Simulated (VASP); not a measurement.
# TePb (P6_3mc) in VASP: further runs

TePb is run at these levels: PBE; tasks: single point.

Everything below comes from runs of VASP 6.6.1. Logs are shortened: lines on timing, memory, paths and dates and some standing lists are left out, and cuts for length are marked.

### 1 The cell of the first run

Symmetry: P6_3mc, No. 186, hexagonal system. Conventional cell: a = 5.531 Å, b = 5.531 Å, c = 13.277 Å, α = 90.00°, β = 90.00°, γ = 120.00°. Pb (site symmetry 3m) has 5 Te at 3.13 to 3.51 Å within 4.1 Å. Pb (site symmetry 3m) has 4 Te at 3.08 to 3.20 Å within 4.0 Å. Within 4.1 Å of Te (site symmetry 3m) lie 5 Pb at 3.13 to 3.51 Å. Within 4.0 Å of Te (site symmetry 3m) lie 4 Pb at 3.08 to 3.20 Å.

### 2 Single point, PBE

Contents of INCAR:

```
PREC = Accurate
ENCUT = 500
EDIFF = 1E-6
ISMEAR = 0
SIGMA = 0.01
LREAL = False
LASPH = True
NELM = 120
ALGO = Normal
ISIF = 2
LWAVE = False
LCHARG = False
GGA = PE
NBANDS = 50
GGA_COMPAT = False
```

Contents of KPOINTS:

```
Automatic mesh
0
Gamma
  6 6 2
```

Contents of POSCAR:

```
TePb
1.0
    5.5309759229      0.0000000000      0.0000000000
   -2.7654879614      4.7899656569      0.0000000000
    0.0000000000      0.0000000000     13.2768272838
Pb Te
4 4
Direct
    0.0000000000      0.0000000000     -0.0256610509
    0.3333333333      0.6666666667      0.2295650227
    0.0000000000      0.0000000000      0.4743389491
    0.6666666667      0.3333333333      0.7295650227
    0.0000000000      0.0000000000      0.2099116064
    0.3333333333      0.6666666667      0.4611844218
    0.0000000000      0.0000000000      0.7099116064
    0.6666666667      0.3333333333      0.9611844218
```

Potentials or basis: VASP PAW PBE potentials, release 64 (Pb_d, Te).

Started as:

```bash
cat potpaw_PBE.64/Pb_d/POTCAR potpaw_PBE.64/Te/POTCAR > POTCAR
mpirun -np 1 vasp_std > vasp.out
```

OUTCAR:

```text
PREC = Accurate
   ENCUT = 500
   EDIFF = 1E-6
   ISMEAR = 0
   LREAL = False
   LASPH = True
   NELM = 120
   ISIF = 2
   GGA = PE

 ion  position               nearest neighbor table
   1  0.000  0.000  0.974-   5 3.13   8 3.20   8 3.20   8 3.20   7 3.51
   2  0.333  0.667  0.230-   6 3.08   5 3.20   5 3.20   5 3.20
   3  0.000  0.000  0.474-   7 3.13   6 3.20   6 3.20   6 3.20   5 3.51
   4  0.667  0.333  0.730-   8 3.08   7 3.20   7 3.20   7 3.20
   5  0.000  0.000  0.210-   1 3.13   2 3.20   2 3.20   2 3.20   3 3.51
   6  0.333  0.667  0.461-   2 3.08   3 3.20   3 3.20   3 3.20
   7  0.000  0.000  0.710-   3 3.13   4 3.20   4 3.20   4 3.20   1 3.51
   8  0.667  0.333  0.961-   4 3.08   1 3.20   1 3.20   1 3.20

  LATTYP: Found a hexagonal cell.
 ALAT       =     5.5309759229
 C/A-ratio  =     2.4004493002

  Lattice vectors:

 A1 = (   5.5309759229,   0.0000000000,   0.0000000000)
 A2 = (  -2.7654879614,   4.7899656569,   0.0000000000)
 A3 = (   0.0000000000,   0.0000000000,  13.2768272838)

Analysis of symmetry for initial positions (statically):
=====================================================================
 Subroutine PRICEL returns:
 Original cell was already a primitive cell.

 Routine SETGRP: Setting up the symmetry group for a
 hexagonal supercell.

 Subroutine GETGRP returns: Found 12 space group operations
 (whereof  6 operations were pure point group operations)
 out of a pool of 24 trial point group operations.

The static configuration has the point symmetry C_3v.
 The point group associated with its full space group is C_6v.

Analysis of symmetry for dynamics (positions and initial velocities):
=====================================================================
 Subroutine PRICEL returns:
 Original cell was already a primitive cell.

 Routine SETGRP: Setting up the symmetry group for a
 hexagonal supercell.

 Subroutine GETGRP returns: Found 12 space group operations
 (whereof  6 operations were pure point group operations)
 out of a pool of 24 trial point group operations.

The dynamic configuration has the point symmetry C_3v.
 The point group associated with its full space group is C_6v.

 Subroutine INISYM returns: Found 12 space group operations
 (whereof  6 operations are pure point group operations),
 and found     1 'primitive' translations

----------------------------------------------------------------------------------------

                                     Primitive cell

  volume of cell :     351.7454

  direct lattice vectors                    reciprocal lattice vectors
     5.530975923  0.000000000  0.000000000     0.180799919  0.104384882  0.000000000
    -2.765487961  4.789965657  0.000000000     0.000000000  0.208769764  0.000000000
     0.000000000  0.000000000 13.276827284     0.000000000  0.000000000  0.075319199

  length of vectors
     5.530975923  5.530975923 13.276827284     0.208769764  0.208769764  0.075319199

  position of ions in fractional coordinates (direct lattice)
     0.000000000  0.000000000  0.974338949
     0.333333333  0.666666667  0.229565023
     0.000000000  0.000000000  0.474338949
     0.666666667  0.333333333  0.729565023
     0.000000000  0.000000000  0.209911606
     0.333333333  0.666666667  0.461184422
     0.000000000  0.000000000  0.709911606
     0.666666667  0.333333333  0.961184422

  ion indices of the primitive-cell ions
   primitive index   ion index
                 1           1
                 2           2
                 3           3
                 4           4
                 5           5
                 6           6
                 7           7
                 8           8

----------------------------------------------------------------------------------------

 KPOINTS: Automatic mesh

Automatic generation of k-mesh.
 Grid dimensions read from file:
 generate k-points for:    6    6    2

 Generating k-lattice:

  Cartesian coordinates                     Fractional coordinates (reciprocal lattice)
     0.030133320  0.017397480  0.000000000     0.166666667  0.000000000  0.000000000
     0.000000000  0.034794961  0.000000000     0.000000000  0.166666667  0.000000000
     0.000000000  0.000000000  0.037659600     0.000000000  0.000000000  0.500000000

  Length of vectors
     0.034794961  0.034794961  0.037659600

  Shift w.r.t. Gamma in fractional coordinates (k-lattice)
     0.000000000  0.000000000  0.000000000

 Subroutine IBZKPT returns following result:
 ===========================================

 Found     14 irreducible k-points:

 Following reciprocal coordinates:
            Coordinates               Weight
  0.000000  0.000000  0.000000      1.000000
  0.166667 -0.000000  0.000000      6.000000
  0.333333  0.000000  0.000000      6.000000
  0.500000  0.000000  0.000000      3.000000
  0.166667  0.166667  0.000000      6.000000
  0.333333  0.166667  0.000000     12.000000
  0.333333  0.333333  0.000000      2.000000
  0.000000  0.000000  0.500000      1.000000
  0.166667 -0.000000  0.500000      6.000000
  0.333333  0.000000  0.500000      6.000000
  0.500000  0.000000  0.500000      3.000000
  0.166667  0.166667  0.500000      6.000000
  0.333333  0.166667  0.500000     12.000000
  0.333333  0.333333  0.500000      2.000000
   k-points           NKPTS =     14   k-points in BZ     NKDIM =     14   number of bands    NBANDS=     50
   number of dos      NEDOS =    301   number of ions     NIONS =      8
   total plane-waves  NPLWV = 156800
   dimension x,y,z NGX =    40 NGY =   40 NGZ =   98
   dimension x,y,z NGXF=    80 NGYF=   80 NGZF=  196
   ions per type =               4   4
   NGX,Y,Z   is equivalent  to a cutoff of  12.02, 12.02, 12.27 a.u.
   NGXF,Y,Z  is equivalent  to a cutoff of  24.05, 24.05, 24.54 a.u.
 SYSTEM =  unknown system
   PREC   = accura    normal or accurate (medium, high low for compatibility)
   ISTART =      0    job   : 0-new  1-cont  2-samecut
   ICHARG =      2    charge: 1-file 2-atom 10-const
   ISPIN  =      1    spin polarized calculation?
   LNONCOLLINEAR =      F non collinear calculations
   LSORBIT =      F    spin-orbit coupling
   LASPH  =      T    aspherical Exc in radial PAW
   ENCUT  =  500.0 eV  36.75 Ry    6.06 a.u.  10.08 10.08 24.21*2*pi/ulx,y,z
   NELM   =    120;   NELMIN=  2; NELMDL= -5     # of ELM steps
   EDIFF  = 0.1E-05   stopping-criterion for ELM
   LREAL  =      F    real-space projection
   EDIFFG = 0.1E-04   stopping-criterion for IOM
   NSW    =      0    number of steps for IOM
   IBRION =     -1    ionic relax: 0-MD 1-quasi-New 2-CG
   NFREE  =      0    steps in history (QN), initial steepest desc. (CG)
   ISIF   =      2    stress and relaxation
   ISYM   =      2    0-nonsym 1-usesym 2-fastsym
   POTIM  = 0.5000    time-step for ionic-motion
   TEBEG  =    0.0;   TEEND  =   0.0 temperature during run
   PSTRESS=    0.0 pullay stress
   NELECT =      80.0000    total number of electrons
   NUPDOWN=      -1.0000    fix difference up-down
   EMIN   =  10.00;   EMAX   =-10.00  energy-range for DOS
   EFERMI =   0.00;   METHOD = LEGACY
   ISMEAR =     0;   SIGMA  =   0.01  broadening in eV -4-tet -1-fermi 0-gaus
   EFERMI_NEDOS =   21; number of points for ismear=-14 and -15
   IALGO  =     38    algorithm
   IMIX   =      4    mixing-type and parameters
     AMIX     =   0.40;   BMIX     =  1.00
     AMIX_MAG =   1.60;   BMIX_MAG =  1.00
  volume/ion in A,a.u.               =      43.97       296.71
  Fermi-wavevector in a.u.,A,eV,Ry     =   0.999299  1.888401 13.586750  0.998598
  Thomas-Fermi vector in A             =   2.131580
   LORBIT       =      0    0 simple, 1 ext, 2 COOP (PROOUT), +10 PAW based schemes
   GGA     = PE    functional components
   LHFCALC =     F    Hartree Fock is set to
   AEXX    =    0.0000 exact exchange contribution
   IVDW    =     0    specifies the selected vdW correction
   LEPSILON=     F    determine dielectric tensor
   LRPA    =     F    only Hartree local field effects (RPA)
 non-spin polarized calculation
 Gauss-broadening in eV      SIGMA  =   0.01
  energy-cutoff  :      500.00
  volume of cell :      351.75
 maximum number of plane-waves:      8960
   NGX = 21   NGY = 21   NGZ = 49

 number of electron      80.0000008 magnetization

 Free energy of the ion-electron system (eV)
  ---------------------------------------------------
  ext. energy  EPLUGINS =         0.00000000
  ---------------------------------------------------
  free energy    TOTEN  =       -29.19169067 eV

  energy without entropy =      -29.19169067  energy(sigma->0) =      -29.19169067

 E-fermi :   3.3548     XC(G=0):  -7.9018

 val. band max:        3.2672896476   @ k =   0.3333   0.3333   0.0000
 cond. band min:       4.4793261053   @ k =   0.5000   0.0000   0.0000
 fundamental gap:      1.2120364576
 Fermi energy:         3.3548169519

 k-point     1 :       0.0000    0.0000    0.0000
  band No.  band energies     occupation
      1     -13.5152      2.00000
      2     -13.5081      2.00000
      3     -13.5044      2.00000
      4     -13.5044      2.00000
      5     -13.5038      2.00000
      6     -13.5038      2.00000
[... 42 lines left out ...]
     49       5.7923      0.00000
     50       6.0802      0.00000

 k-point     2 :       0.1667   -0.0000    0.0000
  band No.  band energies     occupation
      1     -13.5148      2.00000
      2     -13.5093      2.00000
      3     -13.5044      2.00000
      4     -13.5032      2.00000
      5     -13.5030      2.00000
      6     -13.5027      2.00000
[... 42 lines left out ...]
     49       6.3230      0.00000
     50       6.5343      0.00000

 k-point     3 :       0.3333    0.0000    0.0000
  band No.  band energies     occupation
      1     -13.5144      2.00000
      2     -13.5112      2.00000
      3     -13.5046      2.00000
      4     -13.5015      2.00000
      5     -13.5008      2.00000
      6     -13.5005      2.00000
[... 572 lines left out ...]
     49       7.1843      0.00000
     50       7.1843      0.00000

 k-point    14 :       0.3333    0.3333    0.5000
  band No.  band energies     occupation
      1     -13.5112      2.00000
      2     -13.5112      2.00000
      3     -13.5046      2.00000
      4     -13.5046      2.00000
      5     -13.4992      2.00000
      6     -13.4992      2.00000
[... 42 lines left out ...]
     49       7.4968      0.00000
     50       7.4968      0.00000

------------------------ aborting loop because EDIFF is reached ----------------------------------------

  FORCE on cell =-STRESS in cart. coord.  units (eV):
  Direction    XX          YY          ZZ          XY          YZ          ZX
  --------------------------------------------------------------------------------------
  -------------------------------------------------------------------------------------
  Total       -0.0684976     -0.0684976     -0.0294710     -0.0000000      0.0000000      0.0000000
  in kB       -0.3120020     -0.3120020     -0.1342385     -0.0000000      0.0000000      0.0000000
  external PRESSURE =      -0.2527475 kB  Pullay stress =       0.0000000 kB

 VOLUME and BASIS-vectors are now :
 -----------------------------------------------------------------------------
  energy-cutoff  :      500.00
  volume of cell :      351.75
      direct lattice vectors                 reciprocal lattice vectors
     5.530975923  0.000000000  0.000000000     0.180799919  0.104384882  0.000000000
    -2.765487961  4.789965657  0.000000000     0.000000000  0.208769764  0.000000000
     0.000000000  0.000000000 13.276827284     0.000000000  0.000000000  0.075319199

 POSITION                                       TOTAL-FORCE (eV/Angst)
 -----------------------------------------------------------------------------------
      0.00000      0.00000     12.93613         0.000000     -0.000000     -0.001625
     -0.00000      3.19331      3.04790        -0.000000      0.000000     -0.002977
      0.00000      0.00000      6.29772         0.000000     -0.000000     -0.001625
      2.76549      1.59666      9.68631         0.000000     -0.000000     -0.002977
      0.00000      0.00000      2.78696         0.000000     -0.000000      0.002431
     -0.00000      3.19331      6.12307         0.000000     -0.000000      0.002171
      0.00000      0.00000      9.42537        -0.000000      0.000000      0.002431
      2.76549      1.59666     12.76148        -0.000000     -0.000000      0.002171
 -----------------------------------------------------------------------------------
    total drift:                               -0.000000     -0.000000     -0.000149

  FREE ENERGIE OF THE ION-ELECTRON SYSTEM (eV)
  ---------------------------------------------------
  free  energy   TOTEN  =       -29.1916906732 eV

  energy  without entropy=      -29.1916906732  energy(sigma->0) =      -29.19169067
```

It took 5.6 min on 1 thread of Oxide Virtual Turin-like, shared host; peak memory 0.46 GiB.

What came out:

| Property | Result |
| --- | --- |
| Free energy | -29.1917 eV |
| Pressure | 0.0 GPa |
| Band gap on the k mesh | 1.21 eV (least direct gap 1.32 eV) |

Forces in eV/Å, atoms in the order of the input:
```
Pb   0.000  0.000 -0.002
Pb   0.000  0.000 -0.003
Pb   0.000  0.000 -0.002
Pb   0.000  0.000 -0.003
Te   0.000  0.000  0.002
Te   0.000  0.000  0.002
Te   0.000  0.000  0.002
Te   0.000  0.000  0.002
```

Caveat: spin-orbit coupling is left out, which moves the levels of the heavy elements. A k mesh can miss the band edges.

### 3 Single point, PBE (45.29 Å³/atom)

This run uses another cell than the first one, of 45.29 Å³/atom.

INCAR is that of step 2.

KPOINTS is that of step 2.

POSCAR, as its differences from that of step 2:

```diff
@@ -2,5 +2,5 @@
 1.0
-    5.5309759229      0.0000000000      0.0000000000
-   -2.7654879614      4.7899656569      0.0000000000
-    0.0000000000      0.0000000000     13.2768272838
+    5.5857416224      0.0000000000      0.0000000000
+   -2.7928708112      4.8373941440      0.0000000000
+    0.0000000000      0.0000000000     13.4082895689
 Pb Te
```

Potentials or basis: VASP PAW PBE potentials, release 64 (Pb_d, Te).

Started as:

```bash
cat potpaw_PBE.64/Pb_d/POTCAR potpaw_PBE.64/Te/POTCAR > POTCAR
mpirun -np 1 vasp_std > vasp.out
```

Run time: 6.2 min. Hardware: 1 thread of Oxide Virtual Turin-like, shared host; peak memory 0.5 GiB.

Results (log left out):

| Quantity | Value |
| --- | --- |
| Free energy | -29.1651 eV |
| Pressure | -0.8 GPa |
| Largest force | 0.101 eV/Å |
| Band gap on the k mesh | 1.23 eV (least direct gap 1.33 eV) |

Forces on the atoms (eV/Å):
```
Pb   0.000  0.000  0.043
Pb   0.000  0.000  0.101
Pb   0.000  0.000  0.043
Pb   0.000  0.000  0.101
Te   0.000  0.000 -0.043
Te   0.000  0.000 -0.101
Te   0.000  0.000 -0.043
Te   0.000  0.000 -0.101
```

Levels at points of the mesh, in eV from the valence-band top:
| k point | band 38 | band 39 | band 40 | band 41 | band 42 | band 43 |
| --- | --- | --- | --- | --- | --- | --- |
| (0.00, 0.00, 0.00) | -1.26 | -0.92 | -0.85 | 1.62 | 1.62 | 1.66 |
| (0.50, 0.00, 0.00) | -0.91 | -0.72 | -0.36 | 1.23 | 2.02 | 2.31 |
| (0.00, 0.00, 0.50) | -1.43 | -0.64 | -0.64 | 1.68 | 1.68 | 1.68 |
| (0.50, 0.00, 0.50) | -1.29 | -0.42 | -0.42 | 2.11 | 2.11 | 2.60 |

Caveat: spin-orbit coupling is left out, which moves the levels of the heavy elements.

### 4 Single point, PBE (46.61 Å³/atom)

This run uses another cell than the first one, of 46.61 Å³/atom.

Contents of INCAR:

```
ALGO = Normal
EDIFF = 1E-6
ENCUT = 500
GGA = PE
GGA_COMPAT = F
ISIF = 2
ISMEAR = 0
LASPH = T
LCHARG = F
LREAL = F
LWAVE = F
NBANDS = 50
NELM = 120
PREC = Accurate
SIGMA = 0.01
```

Contents of KPOINTS:

```
k-points
0
Gamma
  6 6 2
```

POSCAR, as its differences from that of step 3:

```diff
@@ -2,5 +2,5 @@
 1.0
-    5.5857416224      0.0000000000      0.0000000000
-   -2.7928708112      4.8373941440      0.0000000000
-    0.0000000000      0.0000000000     13.4082895689
+    5.6394539715      0.0000000000      0.0000000000
+   -2.8197269857      4.8839104028      0.0000000000
+    0.0000000000      0.0000000000     13.5372233397
 Pb Te
```

Started as:

```bash
cat potpaw_PBE.64/Pb_d/POTCAR potpaw_PBE.64/Te/POTCAR > POTCAR
mpirun -np 1 vasp_std > vasp.out
```

Run time: 7.2 min. Hardware: 1 thread of Oxide Virtual Turin-like, shared host; peak memory 0.51 GiB.

The run converged. Its results:

- Free energy: -29.0908 eV
- Pressure: -1.5 GPa
- Largest force: 0.193 eV/Å
- Band gap on the k mesh: 1.24 eV (least direct gap 1.33 eV)

Forces in eV/Å, atoms in the order of the input:
```
Pb   0.000  0.000  0.084
Pb   0.000  0.000  0.193
Pb   0.000  0.000  0.084
Pb   0.000  0.000  0.193
Te   0.000  0.000 -0.085
Te   0.000  0.000 -0.191
Te   0.000  0.000 -0.085
Te   0.000  0.000 -0.191
```

Levels at points of the mesh, in eV from the valence-band top:
| k point | band 36 | band 37 | band 38 | band 39 | band 40 | band 41 | band 42 | band 43 | band 44 | band 45 |
| --- | --- | --- | --- | --- | --- | --- | --- | --- | --- | --- |
| (0.00, 0.00, 0.00) | -1.50 | -1.19 | -1.19 | -0.87 | -0.79 | 1.66 | 1.66 | 1.70 | 1.70 | 1.96 |
| (0.50, 0.00, 0.00) | -1.09 | -1.07 | -0.88 | -0.68 | -0.35 | 1.24 | 2.00 | 2.29 | 2.78 | 3.01 |
| (0.00, 0.00, 0.50) | -1.36 | -1.36 | -1.36 | -0.60 | -0.60 | 1.71 | 1.71 | 1.71 | 1.71 | 2.27 |
| (0.50, 0.00, 0.50) | -1.60 | -1.22 | -1.22 | -0.40 | -0.40 | 2.10 | 2.10 | 2.56 | 2.56 | 3.07 |

Caveat: spin-orbit coupling is left out, which moves the levels of the heavy elements. A k mesh can miss the band edges.

### 5 The runs side by side

```tsv
cell	gap on the mesh (eV)	pressure (GPa)	largest force (eV/Å)
a = 5.531, b = 5.531, c = 13.277 Å, angles 90.0, 90.0, 120.0°, 8 atoms	1.21	0.0	-
a = 5.586, b = 5.586, c = 13.408 Å, angles 90.0, 90.0, 120.0°, 8 atoms	1.23	-0.8	0.10
a = 5.639, b = 5.639, c = 13.537 Å, angles 90.0, 90.0, 120.0°, 8 atoms	1.24	-1.5	0.19
```

Alike in all rows: task single point; level PBE; potentials or basis VASP PAW PBE potentials, release 64 (Pb_d, Te); no spin polarisation; k mesh 6 × 6 × 2; cutoff (eV) 500; smearing gaussian 0.01 eV.

Caveats: spin-orbit coupling is left out, which moves the levels of the heavy elements.

Absolute energies hang on the potentials; compare differences alone.
